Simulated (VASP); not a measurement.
Set up this calculation in VASP 6.6.1, as the native input.

```
Task                   : single point
Functional             : r2SCAN
Potentials or basis    : VASP PAW PBE potentials, release 64 (Ta_pv, N)
Cutoff                 : 520 eV
k mesh                 : 18 × 18 × 18
Occupations            : gaussian, width 0.15 eV
Spin                   : no spin polarisation
Dipole correction      : no
Further INCAR settings : ALGO = Normal; EDIFF = 1e-06; NBANDS = 15
```

TaN:

```
Ta N
1.0
     0.00000    1.98834    2.17900
     2.36966    0.00000    2.17900
     2.36966    1.98834    0.00000
Ta N
1 1
Direct
  0.50000 0.50000 0.50000
  0.00000 0.00000 0.00000
```

This cell differs from its parent crystal: strain +0.0875 x Voigt [1, -1, 0, 0, 0, 0].

The input as run:

POSCAR

```
TaN
1.0
    0.0000000000      1.9883375000      2.1790000000
    2.3696625000      0.0000000000      2.1790000000
    2.3696625000      1.9883375000      0.0000000000
Ta N
1 1
Direct
    0.5000000000      0.5000000000      0.5000000000
    0.0000000000      0.0000000000      0.0000000000
```

INCAR.step1

```
PREC = Accurate
ENCUT = 520
ISMEAR = 0
SIGMA = 0.15
LREAL = F
LASPH = T
NELM = 100
NBANDS = 15
GGA = PE
ALGO = Normal
EDIFF = 1E-4
LWAVE = T
LCHARG = F
```

INCAR.step2

```
PREC = Accurate
ENCUT = 520
EDIFF = 1E-6
ISMEAR = 0
SIGMA = 0.15
LREAL = F
LASPH = T
NELM = 100
ALGO = Normal
ISIF = 2
LWAVE = F
LCHARG = F
METAGGA = R2SCAN
LMIXTAU = T
NBANDS = 15
ISTART = 1
```

KPOINTS

```
Automatic mesh
0
Gamma
  18 18 18
```

Potentials or basis: VASP PAW PBE potentials, release 64 (Ta_pv, N).

Run with:

```sh
$ cat potpaw_PBE.64/Ta_pv/POTCAR potpaw_PBE.64/N/POTCAR > POTCAR
$ cp INCAR.step1 INCAR
$ mpirun -np 1 vasp_std > vasp.out
$ cp INCAR.step2 INCAR
$ mpirun -np 1 vasp_std > vasp.out
```

It gave:

```json
{"Pressure": "36.8 GPa", "Band gap on the k mesh": "zero (bands 8 and 9 overlap by 3.89 eV)"}
```

Caveat: the cell differs from its parent crystal (strain +0.0875 x Voigt [1, -1, 0, 0, 0, 0]); the stress differs along the axes, from -8 to 106 GPa; the PAW data sets were made with another functional, which shifts forces and pressure a little; spin-orbit coupling is left out, which moves the levels of the heavy elements.

Run time: 8.1 min on 1 thread of Intel(R) Xeon(R) 6975P-C (Granite Rapids), on a shared host, peak memory 0.37 GiB.
